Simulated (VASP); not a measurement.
# K (Im-3m) in VASP: a series of runs

K is run at these levels: PBE; tasks: relaxation of cell and atoms, single point.

Everything below comes from runs of VASP 6.6.1. Logs are shortened: lines on timing, memory, paths and dates and some standing lists are left out, and cuts for length are marked.

## (1) The cell of the first run

The structure is cubic, space group Im-3m (No. 229). Conventional cell: a = 5.225 Å, b = 5.225 Å, c = 5.225 Å, α = 90.00°, β = 90.00°, γ = 90.00°.

## (2) Relaxation of cell and atoms, PBE

INCAR

```
SYSTEM = K
ALGO = Normal ; EDIFF = 1E-7
EDIFFG = -0.01 ; ENCUT = 500
GGA = PE ; GGA_COMPAT = .False.
IBRION = 2 ; ISIF = 3
ISMEAR = -1 ; LASPH = .True.
LCHARG = .False. ; LREAL = .False.
LWAVE = .False. ; NELM = 120
NELMIN = 4 ; NSW = 80
PREC = Accurate ; SIGMA = 0.1
```

KPOINTS

```
k-points
0
Gamma
  9 9 9
  0 0 0
```

POSCAR

```
K
1.0
   -2.6125000000      2.6125000000      2.6125000000
    2.6125000000     -2.6125000000      2.6125000000
    2.6125000000      2.6125000000     -2.6125000000
K
1
Direct
    0.0000000000      0.0000000000      0.0000000000
```

Potentials or basis: VASP PAW PBE potentials, release 64 (K_sv).

Command:

```console
$ cat potpaw_PBE.64/K_sv/POTCAR > POTCAR
$ mpirun -np 1 vasp_std > vasp.out
```

OUTCAR:

```text
SYSTEM = K
   EDIFF = 1E-7
   EDIFFG = -0.01
   ENCUT = 500
   GGA = PE
   IBRION = 2
   ISIF = 3
   ISMEAR = -1
   LASPH = .True.
   LREAL = .False.
   NELM = 120
   NELMIN = 4
   NSW = 80
   PREC = Accurate

 ion  position               nearest neighbor table
   1  0.000  0.000  0.000-

  LATTYP: Found a body centered cubic cell.
 ALAT       =     5.2250000000

  Lattice vectors:

 A1 = (  -2.6125000000,   2.6125000000,   2.6125000000)
 A2 = (   2.6125000000,  -2.6125000000,   2.6125000000)
 A3 = (   2.6125000000,   2.6125000000,  -2.6125000000)

Analysis of symmetry for initial positions (statically):
=====================================================================
 Subroutine PRICEL returns:
 Original cell was already a primitive cell.

 Routine SETGRP: Setting up the symmetry group for a
 body centered cubic supercell.

 Subroutine GETGRP returns: Found 48 space group operations
 (whereof 48 operations were pure point group operations)
 out of a pool of 48 trial point group operations.

The static configuration has the point symmetry O_h .

Analysis of symmetry for dynamics (positions and initial velocities):
=====================================================================
 Subroutine PRICEL returns:
 Original cell was already a primitive cell.

 Routine SETGRP: Setting up the symmetry group for a
 body centered cubic supercell.

 Subroutine GETGRP returns: Found 48 space group operations
 (whereof 48 operations were pure point group operations)
 out of a pool of 48 trial point group operations.

The dynamic configuration has the point symmetry O_h .

 Subroutine INISYM returns: Found 48 space group operations
 (whereof 48 operations are pure point group operations),
 and found     1 'primitive' translations

----------------------------------------------------------------------------------------

                                     Primitive cell

  volume of cell :      71.3229

  direct lattice vectors                    reciprocal lattice vectors
    -2.612500000  2.612500000  2.612500000     0.000000000  0.191387560  0.191387560
     2.612500000 -2.612500000  2.612500000     0.191387560  0.000000000  0.191387560
     2.612500000  2.612500000 -2.612500000     0.191387560  0.191387560  0.000000000

  length of vectors
     4.524982735  4.524982735  4.524982735     0.270662883  0.270662883  0.270662883

  position of ions in fractional coordinates (direct lattice)
     0.000000000  0.000000000  0.000000000

  ion indices of the primitive-cell ions
   primitive index   ion index
                 1           1

----------------------------------------------------------------------------------------

 KPOINTS: k-points

Automatic generation of k-mesh.
 Grid dimensions read from file:
 generate k-points for:    9    9    9

 Generating k-lattice:

  Cartesian coordinates                     Fractional coordinates (reciprocal lattice)
     0.000000000  0.021265284  0.021265284     0.111111111  0.000000000  0.000000000
     0.021265284  0.000000000  0.021265284     0.000000000  0.111111111  0.000000000
     0.021265284  0.021265284  0.000000000     0.000000000  0.000000000  0.111111111

  Length of vectors
     0.030073654  0.030073654  0.030073654

  Shift w.r.t. Gamma in fractional coordinates (k-lattice)
     0.000000000  0.000000000  0.000000000

 Subroutine IBZKPT returns following result:
 ===========================================

 Found     35 irreducible k-points:

 Following reciprocal coordinates:
            Coordinates               Weight
  0.000000  0.000000  0.000000      1.000000
  0.111111  0.000000  0.000000     12.000000
  0.222222  0.000000  0.000000     12.000000
  0.333333  0.000000  0.000000     12.000000
  0.444444  0.000000  0.000000     12.000000
  0.111111  0.111111  0.000000     24.000000
[... 16 lines left out ...]
 -0.333333  0.444444  0.111111     48.000000
 -0.444444 -0.444444  0.111111     24.000000
 [... further k-points ...]
   k-points           NKPTS =     35   k-points in BZ     NKDIM =     35   number of bands    NBANDS=      8
   number of dos      NEDOS =    301   number of ions     NIONS =      1
   total plane-waves  NPLWV =  46656
   dimension x,y,z NGX =    36 NGY =   36 NGZ =   36
   dimension x,y,z NGXF=    72 NGYF=   72 NGZF=   72
   ions per type =               1
   NGX,Y,Z   is equivalent  to a cutoff of  13.23, 13.23, 13.23 a.u.
   NGXF,Y,Z  is equivalent  to a cutoff of  26.45, 26.45, 26.45 a.u.
 SYSTEM =  K
   PREC   = accura    normal or accurate (medium, high low for compatibility)
   ISTART =      0    job   : 0-new  1-cont  2-samecut
   ICHARG =      2    charge: 1-file 2-atom 10-const
   ISPIN  =      1    spin polarized calculation?
   LNONCOLLINEAR =      F non collinear calculations
   LSORBIT =      F    spin-orbit coupling
   LASPH  =      T    aspherical Exc in radial PAW
   ENCUT  =  500.0 eV  36.75 Ry    6.06 a.u.   8.25  8.25  8.25*2*pi/ulx,y,z
   NELM   =    120;   NELMIN=  4; NELMDL= -5     # of ELM steps
   EDIFF  = 0.1E-06   stopping-criterion for ELM
   LREAL  =      F    real-space projection
   EDIFFG = -.1E-01   stopping-criterion for IOM
   NSW    =     80    number of steps for IOM
   IBRION =      2    ionic relax: 0-MD 1-quasi-New 2-CG
   NFREE  =      1    steps in history (QN), initial steepest desc. (CG)
   ISIF   =      3    stress and relaxation
   ISYM   =      2    0-nonsym 1-usesym 2-fastsym
   POTIM  = 0.5000    time-step for ionic-motion
   TEBEG  =    0.0;   TEEND  =   0.0 temperature during run
   PSTRESS=    0.0 pullay stress
   NELECT =       9.0000    total number of electrons
   NUPDOWN=      -1.0000    fix difference up-down
   EMIN   =  10.00;   EMAX   =-10.00  energy-range for DOS
   EFERMI =   0.00;   METHOD = LEGACY
   ISMEAR =    -1;   SIGMA  =   0.10  broadening in eV -4-tet -1-fermi 0-gaus
   EFERMI_NEDOS =   21; number of points for ismear=-14 and -15
   IALGO  =     38    algorithm
   IMIX   =      4    mixing-type and parameters
     AMIX     =   0.40;   BMIX     =  1.00
     AMIX_MAG =   1.60;   BMIX_MAG =  1.00
  volume/ion in A,a.u.               =      71.32       481.31
  Fermi-wavevector in a.u.,A,eV,Ry     =   0.821131  1.551714  9.173822  0.674257
  Thomas-Fermi vector in A             =   1.932236
   LORBIT       =      0    0 simple, 1 ext, 2 COOP (PROOUT), +10 PAW based schemes
   GGA     = PE    functional components
   LHFCALC =     F    Hartree Fock is set to
   AEXX    =    0.0000 exact exchange contribution
   IVDW    =     0    specifies the selected vdW correction
   LEPSILON=     F    determine dielectric tensor
   LRPA    =     F    only Hartree local field effects (RPA)
 conjugate gradient relaxation of ions
 non-spin polarized calculation
  energy-cutoff  :      500.00
  volume of cell :       71.32
 maximum number of plane-waves:      1865
 NGX is ok and might be reduce to    36

--------------------------------------- Ionic step        1  -------------------------------------------

 number of electron       9.0000000 magnetization

 Free energy of the ion-electron system (eV)
  ---------------------------------------------------
  ext. energy  EPLUGINS =         0.00000000
  ---------------------------------------------------
  free energy    TOTEN  =        -1.06046385 eV

  energy without entropy =       -1.03741777  energy(sigma->0) =       -1.04894081

------------------------ aborting loop because EDIFF is reached ----------------------------------------

  FORCE on cell =-STRESS in cart. coord.  units (eV):
  Direction    XX          YY          ZZ          XY          YZ          ZX
  --------------------------------------------------------------------------------------
  -------------------------------------------------------------------------------------
  Total        0.0535746      0.0535746      0.0535746     -0.0000000      0.0000000     -0.0000000
  in kB        1.2034842      1.2034842      1.2034842     -0.0000000      0.0000000     -0.0000000
  external PRESSURE =       1.2034842 kB  Pullay stress =       0.0000000 kB
[... 55 lines left out ...]
  energy  without entropy=       -1.0376889899  energy(sigma->0) =       -1.04925875

--------------------------------------- Ionic step        3  -------------------------------------------

 number of electron       9.0000001 magnetization

 Free energy of the ion-electron system (eV)
  ---------------------------------------------------
  ext. energy  EPLUGINS =         0.00000000
  ---------------------------------------------------
  free energy    TOTEN  =        -1.06128978 eV

  energy without entropy =       -1.03791788  energy(sigma->0) =       -1.04960383

 E-fermi :  -0.1022     XC(G=0):  -5.6609

 val. band max:       -0.1711836228   @ k =  -0.3333   0.4444   0.1111
 cond. band min:      -0.0619271001   @ k =   0.4444   0.0000   0.0000
 fundamental gap:      0.1092565227
 Fermi energy:        -0.1021803238

 k-point     1 :       0.0000    0.0000    0.0000
  band No.  band energies     occupation
      1     -32.2400      2.00000
      2     -15.6891      2.00000
      3     -15.6891      2.00000
      4     -15.6891      2.00000
      5      -2.2728      2.00000
      6       4.1879      0.00000
      7       4.1879      0.00000
      8       4.1879      0.00000
[... 243 lines left out ...]
 k-point    24 :      -0.4444   -0.4444    0.1111
  band No.  band energies     occupation
      1     -32.2350      2.00000
      2     -15.7508      2.00000
      3     -15.7223      2.00000
      4     -15.7000      2.00000
      5       0.7509      0.00039
      6       0.7759      0.00031
      7       2.6322      0.00000
      8       4.0790      0.00000

 [... further k-points ...]

------------------------ aborting loop because EDIFF is reached ----------------------------------------

  FORCE on cell =-STRESS in cart. coord.  units (eV):
  Direction    XX          YY          ZZ          XY          YZ          ZX
  --------------------------------------------------------------------------------------
  -------------------------------------------------------------------------------------
  Total        0.0077792      0.0077792      0.0077792     -0.0000000      0.0000000     -0.0000000
  in kB        0.1701550      0.1701550      0.1701550     -0.0000000      0.0000000     -0.0000000
  external PRESSURE =       0.1701550 kB  Pullay stress =       0.0000000 kB
[... 16 lines left out ...]
  FREE ENERGIE OF THE ION-ELECTRON SYSTEM (eV)
  ---------------------------------------------------
  free  energy   TOTEN  =        -1.0612897796 eV

  energy  without entropy=       -1.0379178811  energy(sigma->0) =       -1.04960383

 reached required accuracy - stopping structural energy minimisation
```

It took 32 s on 1 thread of Intel Xeon 8481C, shared host; peak memory 0.21 GiB.

What came out:

| Quantity | Value |
| --- | --- |
| Free energy | -1.0613 eV |
| Relaxed volume | 73.25 Å³/atom |
| Relaxed cell | a = 4.565 Å, b = 4.565 Å, c = 4.565 Å, α = 109.47°, β = 109.47°, γ = 109.47° |
| Space group after relaxing (to 0.1 Å) | Im-3m (No. 229) |
| Energy gained by relaxing | 0.8 meV/atom |
| Ionic steps | 3 |
| Pressure after relaxing | 0.0 GPa |
| Band gap on the k mesh | zero (an odd number of electrons rules out a gap without spin polarisation) |

The path:
```csv
step,energy change (eV),largest force (eV/Å),pressure (GPa),volume (Å³)
1,0.0000,0.0000,0.12,71.32
2,-0.0004,0.0000,0.09,71.88
3,-0.0008,0.0000,0.02,73.25
```

Final structure:
```
CELL_PARAMETERS angstrom
-2.63580 2.63580 2.63580
2.63580 -2.63580 2.63580
2.63580 2.63580 -2.63580
ATOMIC_POSITIONS crystal
K 0.00000 0.00000 0.00000
```

Levels at points of the mesh, in eV from the Fermi level:
```csv
k point,band 2,band 3,band 4,band 5,band 6,band 7
"(0.00, 0.00, 0.00)",-15.59,-15.59,-15.59,-2.17,4.29,4.29
```

## (3) Single point, PBE

This run uses another cell than the first one, of 73.74 Å³/atom.

INCAR

```
SYSTEM = K
PREC     = Accurate       ! precision mode
ENCUT    = 500            ! plane-wave cutoff, eV
EDIFF    = 1E-6           ! SCF threshold, eV
ISMEAR   = -1             ! smearing method
SIGMA    = 0.1            ! smearing width, eV
LREAL    = .False.        ! projectors in reciprocal space
LASPH    = .True.         ! aspherical terms in the spheres
NELM     = 120            ! most SCF steps
ALGO     = Normal         ! electronic algorithm
ISIF     = 2              ! what is computed and relaxed
LWAVE    = .False.        ! write WAVECAR
LCHARG   = .False.        ! write CHGCAR
GGA      = PE             ! functional
NBANDS   = 10             ! bands
GGA_COMPAT= .False.
```

KPOINTS

```
Automatic mesh
0
Gamma
  14 14 14
  0 0 0
```

POSCAR

```
K
1.0
   -2.6417351532      2.6417351532      2.6417351532
    2.6417351532     -2.6417351532      2.6417351532
    2.6417351532      2.6417351532     -2.6417351532
K
1
Direct
    0.0000000000      0.0000000000      0.0000000000
```

Potentials or basis: VASP PAW PBE potentials, release 64 (K_sv).

Command:

```console
$ cat potpaw_PBE.64/K_sv/POTCAR > POTCAR
$ mpirun -np 1 vasp_std > vasp.out
```

Run time: 36 s. Hardware: 1 thread of Intel Xeon (Emerald Rapids), shared host; peak memory 0.23 GiB.

It converged, with:

* Free energy: -1.0601 eV
* Pressure: 0.0 GPa
* Band gap on the k mesh: zero (an odd number of electrons rules out a gap without spin polarisation)

Levels at points of the mesh, in eV from the Fermi level:
```
           k point  band 2  band 3  band 4  band 5  band 6  band 7
(0.00, 0.00, 0.00)  -15.58  -15.58  -15.58   -2.15    4.29    4.29
(0.50, 0.00, 0.00)  -15.65  -15.61  -15.58    0.44    0.69    3.16
(0.50, 0.50, 0.50)  -15.63  -15.63  -15.63    1.67    1.67    3.47
```

The gap in the log of VASP goes by the Fermi energy; the results here count the filled bands.